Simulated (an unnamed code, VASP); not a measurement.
HfAl5N6 in VASP and in the unnamed code

```
CELL_PARAMETERS angstrom
3.34960 0.00000 0.00000
-1.67480 2.90084 0.00000
0.00000 0.00000 16.40962
ATOMIC_POSITIONS crystal
Hf 0.00000 0.00000 0.50000
Al 0.33333 0.66667 0.83333
Al 0.66667 0.33333 0.66667
Al 0.33333 0.66667 0.33333
Al 0.66667 0.33333 0.16667
Al 0.00000 0.00000 0.00000
N 0.00000 0.00000 0.75000
N 0.33333 0.66667 0.58333
N 0.66667 0.33333 0.41667
N 0.00000 0.00000 0.25000
N 0.33333 0.66667 0.08333
N 0.66667 0.33333 0.91667
```

Alike in both runs: task relaxation of cell and atoms; functional PBE; k mesh 6 × 6 × 1; occupations gaussian, width 0.1 eV; no spin polarisation.

```csv
,VASP,unnamed code
version,VASP 6.6.1,unnamed code
potentials or method,"VASP PAW PBE potentials, release 64 (Hf_pv, Al, N), cutoff 600 eV","scalar-relativistic, plane waves, PAW"
valence electrons in the cell,55,71
```

|  | VASP | unnamed code | unnamed code less VASP |
| --- | --- | --- | --- |
| gap on the k mesh at the Fermi level, each at its own relaxed structure (eV) | none | none | - |
| relaxed volume (Å³/atom) | 9.03 | 9.05 | +0.016 |
| relaxed length of the cell vector where the two differ most in proportion (Å) | 14.575 | 14.592 | +0.0171 |

A gap of «none» marks a metal or a gap that the smearing closes. VASP's potentials hold 55 valence electrons a cell and the unnamed code's 71, so a difference there can come from the potentials and not from the codes.

The k mesh is coarse, so the values compare programs but aren't converged. Neither program's run includes spin-orbit coupling. Noted on VASP's run: the volume moved by over 15 %.

Run times:

- unnamed code: 76 s of wall time on 1 thread of an Intel Xeon at 2.5 GHz (Skylake/Cascade Lake), started by `dft run input.yaml --threads 1 --pin off --max-ram 2560MiB --backend cpu --events-out ev --progress --plain --runs-dir out`.

Each time is that of a single run on a host shared with other jobs, which can slow it. The unnamed code's time covers its whole relaxation, of 10 steps. The unnamed code was a development build. These times show the scale of the cost.
